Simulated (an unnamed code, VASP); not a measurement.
**Ca2I in VASP and in the unnamed code**

File INCAR:

```
SYSTEM = Ca2I
PREC     = Accurate       ! precision mode
ENCUT    = 600            ! plane-wave cutoff, eV
EDIFF    = 1E-7           ! SCF threshold, eV
ISMEAR   = 0              ! smearing method
SIGMA    = 0.1            ! smearing width, eV
LREAL    = .False.        ! projectors in reciprocal space
LASPH    = .True.         ! aspherical terms in the spheres
NELM     = 80             ! most SCF steps
ALGO     = Normal         ! electronic algorithm
ISIF     = 3              ! what is computed and relaxed
LWAVE    = .False.        ! write WAVECAR
LCHARG   = .False.        ! write CHGCAR
GGA      = PE             ! functional
IBRION   = 2              ! ionic algorithm
NSW      = 90             ! ionic steps
EDIFFG   = -0.04          ! ionic threshold
```

File KPOINTS:

```
regular mesh
0
Gamma
  4 4 4
  0 0 0
```

File POSCAR:

```
Ca2I
1.0
    0.0000000000      3.6448728405      3.6448728405
    3.6448728405      0.0000000000      3.6448728405
    3.6448728405      3.6448728405      0.0000000000
Ca I
2 1
Direct
    0.2500000000      0.2500000000      0.2500000000
    0.7500000000      0.7500000000      0.7500000000
    0.0000000000      0.0000000000      0.0000000000
```

Input for the unnamed code:

```yaml
crystal:
  lattice:
    - [0.0, 3.6448728405, 3.6448728405]
    - [3.6448728405, 0.0, 3.6448728405]
    - [3.6448728405, 3.6448728405, 0.0]
  atoms:
    - { symbol: Ca, position: [0.25, 0.25, 0.25] }
    - { symbol: Ca, position: [0.75, 0.75, 0.75] }
    - { symbol: I, position: [0.0, 0.0, 0.0] }
basis:
  ecutwfc: 420
kpoints:
  mp_grid: { grid: [4, 4, 4] }
hamiltonian:
  xc: pbe
scf:
  occupations: { method: gaussian, width: 0.1 }
  lower_state_search: "off"
output:
  forces: true
  stress: true
  eigenvalues: true
relax:
  adjacent_minimum: "off"
  f_tol: 0.04
  max_steps: 70
  cell: { stress_tol: 0.4 }
```

Alike in both runs: task relaxation of cell and atoms; functional PBE; k mesh 4 × 4 × 4; occupations gaussian, width 0.1 eV; no spin polarisation.

|  | VASP | unnamed code |
| --- | --- | --- |
| version | VASP 6.6.1 | unnamed code |
| potentials or method | VASP PAW PBE potentials, release 64 (Ca_sv, I) | scalar-relativistic, plane waves, PAW |
| plane-wave cutoff (eV) | 600 | 420 |
| valence electrons in the cell | 27 | 37 |

The unnamed code gave:

| Quantity | Value |
| --- | --- |
| gap on the k mesh at the Fermi level, each at its own relaxed structure (eV) | none |
| relaxed volume (Å³/atom) | 39.39 |
| relaxed length of the cell vector where the two differ most in proportion (Å) | 5.508 |

Which values does VASP return?

gap on the k mesh at the Fermi level, each at its own relaxed structure (eV): none; relaxed volume (Å³/atom): 40.33; relaxed length of the cell vector where the two differ most in proportion (Å): 5.551.

A gap of «none» marks a metal or a gap that the smearing closes. VASP's potentials hold 27 valence electrons a cell and the unnamed code's 37, so a difference there can come from the potentials and not from the codes.

The k mesh is coarse, so the values compare programs but aren't converged. Neither program's run includes spin-orbit coupling. Noted on VASP's run: the volume moved by over 15 %.

Run times:

|  | VASP | unnamed code |
| --- | --- | --- |
| wall time | not given | 12 s |
| run on | 1 core | 1 thread |
| processor | Intel Xeon Platinum 8488C (Sapphire Rapids) | Intel Xeon Platinum 8259CL (Skylake/Cascade Lake) |
| launch command | `mpirun -np 1 vasp_std > vasp.out` | `dft run input.yaml --threads 1 --pin off --max-ram 2560MiB --backend cpu --events-out ev --progress --plain --runs-dir out` |

Each time is that of a single run on a shared host, so it is rough. The unnamed code's time covers its whole relaxation, of 4 steps. The unnamed code was a development build.
